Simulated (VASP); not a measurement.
# LaMg2 in VASP: single point with PBE

Aim: the single point of LaMg2 with PBE.

Program: VASP 6.6.1. These are calculated values, not measurements. Logs are shortened: lines on timing, memory, paths and dates and some standing lists are left out, and cuts for length are marked.

### Step 1. The cell of the first run

The cell holds a disordered packing, 6 atoms: a = 6.235 Å, b = 5.696 Å, c = 5.680 Å, α = 73.20°, β = 80.20°, γ = 77.88°.

### Step 2. Single point, PBE

File INCAR:

```
SYSTEM = LaMg2
ALGO = Normal
EDIFF = 1E-6
ENCUT = 520
GGA = PE
GGA_COMPAT = .False.
ISIF = 2
ISMEAR = -1
LASPH = .True.
LCHARG = .False.
LMAXMIX = 6
LREAL = .False.
LWAVE = .False.
NBANDS = 24
NELM = 200
PREC = Accurate
SIGMA = 0.05
```

File KPOINTS:

```
k-points
0
Gamma
  3 3 3
  0 0 0
```

File POSCAR:

```
LaMg2
1.0
    6.0303050000      0.5641890000      1.4816560000
    0.3434640000      5.4695580000      1.5515480000
   -0.4036810000      0.1281900000      5.6639610000
Mg La
4 2
Direct
    0.0396762095      0.0757327431      0.0069934309
    0.5094802845      0.2219204892      0.1152573594
    0.6868244571      0.7184471157      0.0945317661
    0.6674731996      0.1621456467      0.6077302748
    0.0728131663      0.3993141336      0.4041251149
    0.3138126342      0.7185249765      0.6832383975
```

Potentials or basis: VASP PAW PBE potentials, release 64 (Mg, La).

Run with:

```console
> cat potpaw_PBE.64/Mg/POTCAR potpaw_PBE.64/La/POTCAR > POTCAR
> mpirun -np 1 vasp_std > vasp.out
```

OUTCAR:

```text
SYSTEM = LaMg2
   EDIFF = 1E-6
   ENCUT = 520
   GGA = PE
   ISIF = 2
   ISMEAR = -1
   LASPH = .True.
   LREAL = .False.
   NELM = 200
   PREC = Accurate

 ion  position               nearest neighbor table
   1  0.040  0.076  0.007-   6 3.17   3 3.19   2 3.23   5 3.35   5 3.38   4 3.38   2 3.40
   2  0.509  0.222  0.115-   3 2.88   4 2.98   4 3.03   5 3.07   3 3.21   1 3.23   6 3.33   1 3.40

   3  0.687  0.718  0.095-   2 2.88   5 3.15   4 3.16   1 3.19   2 3.21   6 3.57   4 3.64
   4  0.667  0.162  0.608-   2 2.98   5 3.01   2 3.03   3 3.16   1 3.38   6 3.55   6 3.58   3 3.64

   5  0.073  0.399  0.404-   4 3.01   2 3.07   3 3.15   1 3.35   1 3.38   6 3.42
   6  0.314  0.719  0.683-   1 3.17   2 3.33   5 3.42   4 3.55   3 3.57   4 3.58

  LATTYP: Found a triclinic cell.
 ALAT       =    11.1390804795
 B/A-ratio  =     0.6088795116
 C/A-ratio  =     1.6022643998
 COS(alpha) =     0.0087806435
 COS(beta)  =     0.3936135310
 COS(gamma) =     0.9121181421

  Lattice vectors:

 A1 = (   1.1508260000,   5.2131780000,  -9.7763740000)
 A2 = (   0.7471450000,   5.3413680000,  -4.1124130000)
 A3 = (   6.1507390000, -10.6313070000, -12.9493620000)

Analysis of symmetry for initial positions (statically):
=====================================================================
 Subroutine PRICEL returns:
 Original cell was already a primitive cell.

 Routine SETGRP: Setting up the symmetry group for a
 triclinic supercell.

 Subroutine GETGRP returns: Found  1 space group operations
 (whereof  1 operations were pure point group operations)
 out of a pool of  2 trial point group operations.

The static configuration has the point symmetry C_1 .

Analysis of symmetry for dynamics (positions and initial velocities):
=====================================================================
 Subroutine PRICEL returns:
 Original cell was already a primitive cell.

 Routine SETGRP: Setting up the symmetry group for a
 triclinic supercell.

 Subroutine GETGRP returns: Found  1 space group operations
 (whereof  1 operations were pure point group operations)
 out of a pool of  2 trial point group operations.

The dynamic configuration has the point symmetry C_1 .

 Subroutine INISYM returns: Found  1 space group operations
 (whereof  1 operations are pure point group operations),
 and found     1 'primitive' translations

[... 91 lines left out ...]
   EDIFF  = 0.1E-05   stopping-criterion for ELM
   LREAL  =      F    real-space projection
   EDIFFG = 0.1E-04   stopping-criterion for IOM
   NSW    =      0    number of steps for IOM
   IBRION =     -1    ionic relax: 0-MD 1-quasi-New 2-CG
   NFREE  =      0    steps in history (QN), initial steepest desc. (CG)
   ISIF   =      2    stress and relaxation
   ISYM   =      2    0-nonsym 1-usesym 2-fastsym
   POTIM  = 0.5000    time-step for ionic-motion
   TEBEG  =    0.0;   TEEND  =   0.0 temperature during run
   PSTRESS=    0.0 pullay stress
   NELECT =      30.0000    total number of electrons
   NUPDOWN=      -1.0000    fix difference up-down
   EMIN   =  10.00;   EMAX   =-10.00  energy-range for DOS
   EFERMI =   0.00;   METHOD = LEGACY
   ISMEAR =    -1;   SIGMA  =   0.05  broadening in eV -4-tet -1-fermi 0-gaus
   EFERMI_NEDOS =   21; number of points for ismear=-14 and -15
   IALGO  =     38    algorithm
   IMIX   =      4    mixing-type and parameters
     AMIX     =   0.40;   BMIX     =  1.00
     AMIX_MAG =   1.60;   BMIX_MAG =  1.00
  volume/ion in A,a.u.               =      31.25       210.89
  Fermi-wavevector in a.u.,A,eV,Ry     =   0.888752  1.679497 10.746964  0.789880
  Thomas-Fermi vector in A             =   2.010222
   LORBIT       =      0    0 simple, 1 ext, 2 COOP (PROOUT), +10 PAW based schemes
   GGA     = PE    functional components
   LHFCALC =     F    Hartree Fock is set to
   AEXX    =    0.0000 exact exchange contribution
   IVDW    =     0    specifies the selected vdW correction
   LEPSILON=     F    determine dielectric tensor
   LRPA    =     F    only Hartree local field effects (RPA)
 non-spin polarized calculation
  energy-cutoff  :      520.00
  volume of cell :      187.50
 maximum number of plane-waves:      5064
 NGX is ok and might be reduce to    48

 number of electron      29.9999998 magnetization

 Free energy of the ion-electron system (eV)
  ---------------------------------------------------
  ext. energy  EPLUGINS =         0.00000000
  ---------------------------------------------------
  free energy    TOTEN  =       -14.20181729 eV

  energy without entropy =      -14.14900874  energy(sigma->0) =      -14.17541302

 E-fermi :   4.0649     XC(G=0):  -8.5006

 val. band max:        4.0139552739   @ k =  -0.3333   0.3333   0.3333
 cond. band min:       4.0910905972   @ k =   0.0000   0.3333   0.3333
 fundamental gap:      0.0771353233
 Fermi energy:         4.0649270708

 k-point     1 :       0.0000    0.0000    0.0000
  band No.  band energies     occupation
      1     -29.2385      2.00000
      2     -29.0038      2.00000
      3     -13.2637      2.00000
      4     -12.9471      2.00000
      5     -12.8980      2.00000
      6     -12.7924      2.00000
[... 367 lines left out ...]
     23       5.3993      0.00000
     24       5.4635      0.00000

------------------------ aborting loop because EDIFF is reached ----------------------------------------

  FORCE on cell =-STRESS in cart. coord.  units (eV):
  Direction    XX          YY          ZZ          XY          YZ          ZX
  --------------------------------------------------------------------------------------
  -------------------------------------------------------------------------------------
  Total       -0.0167628     -0.0254181      0.3644070     -0.5488411      1.1376998      0.0585103
  in kB       -0.1432359     -0.2171944      3.1138152     -4.6897834      9.7215125      0.4999634
  external PRESSURE =       0.9177949 kB  Pullay stress =       0.0000000 kB

 VOLUME and BASIS-vectors are now :
 -----------------------------------------------------------------------------
  energy-cutoff  :      520.00
  volume of cell :      187.50
      direct lattice vectors                 reciprocal lattice vectors
     6.030305000  0.564189000  1.481656000     0.164161310 -0.013715618  0.012010501
     0.343464000  5.469558000  1.551548000    -0.016029808  0.185350801 -0.005337439
    -0.403681000  0.128190000  5.663961000    -0.038552450 -0.047185854  0.174875121

 POSITION                                       TOTAL-FORCE (eV/Angst)
 -----------------------------------------------------------------------------------
      0.26245      0.43751      0.21590        -0.145504      0.273107      0.624857
      3.10202      1.51603      1.75201         0.432234     -0.042390      0.011034
      4.35036      4.32920      2.66777        -0.301825     -0.523019     -0.429652
      3.83543      1.34135      4.68270        -0.621181     -0.569907     -0.284822
      0.41310      2.27696      3.01639         0.532211      0.772461      0.582145
      1.86336      4.19465      5.44962         0.104066      0.089748     -0.503562
 -----------------------------------------------------------------------------------
    total drift:                               -0.000133      0.000145     -0.000245

  FREE ENERGIE OF THE ION-ELECTRON SYSTEM (eV)
  ---------------------------------------------------
  free  energy   TOTEN  =       -14.2018172913 eV

  energy  without entropy=      -14.1490087401  energy(sigma->0) =      -14.17541302
```

Run time: 86 s. Hardware: 1 thread of Intel Xeon (Emerald Rapids), shared host; peak memory 0.3 GiB.

Results:

```yaml
Free_energy: -14.2018 eV
Pressure: 0.1 GPa
Largest_force: 1.104 eV/Å
Band_gap_on_the_k_mesh: zero (bands 15 and 16 overlap by 0.49 eV)
```

Forces on the atoms (eV/Å):
```
Mg  -0.146  0.273  0.625
Mg   0.432 -0.042  0.011
Mg  -0.302 -0.523 -0.430
Mg  -0.621 -0.570 -0.285
La   0.532  0.772  0.582
La   0.104  0.090 -0.504
```

Stress tensor (GPa, compression positive):
```
-0.01 -0.47  0.05
-0.47 -0.02  0.97
 0.05  0.97  0.31
```

Caveat: the k points lie up to 0.39 Å⁻¹ apart; spin-orbit coupling is left out, which moves the levels of the heavy elements.

The gap in the log of VASP goes by the Fermi energy; the results here count the filled bands.